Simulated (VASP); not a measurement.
SnO2, 6 atoms in the cell. It takes space group P4_2/mnm (No. 136, tetragonal). The conventional cell has a = 4.761 Å, b = 4.761 Å, c = 3.200 Å, α = 90.00°, β = 90.00°, γ = 90.00°. Sn (site symmetry mmm) has 6 O at 2.06 to 2.07 Å within 2.7 Å. Within 2.7 Å of O (site symmetry m2m) lie 3 Sn at 2.06 to 2.07 Å and 1 O at 2.61 Å. 

```yaml
Program: VASP 6.6.1
Task: single point
Functional: r2SCAN
Potentials_or_basis: VASP PAW PBE potentials, release 64 (Sn_d, O)
Cutoff: 660 eV
k_mesh: 4 × 4 × 6
Occupations: gaussian, width 0.01 eV
Spin: no spin polarisation
Dipole_correction: no
Further_INCAR_settings: ALGO = Normal; EDIFF = 1e-06; NBANDS = 35
```

Potentials or basis: VASP PAW PBE potentials, release 64 (Sn_d, O).

Command:

```bash
$ cat potpaw_PBE.64/Sn_d/POTCAR potpaw_PBE.64/O/POTCAR > POTCAR
$ cp INCAR.step1 INCAR
$ mpirun -np 1 vasp_std > vasp.out
$ cp INCAR.step2 INCAR
$ mpirun -np 1 vasp_std > vasp.out
```

Hardware: 1 thread of Intel Xeon 8481C, with other jobs on the host.

Problem. Estimate the wall time of this run.

Solution. Wall time 4.3 min on 1 thread of Intel Xeon 8481C (shared host), peak memory 0.25 GiB. Counts: k points 24.
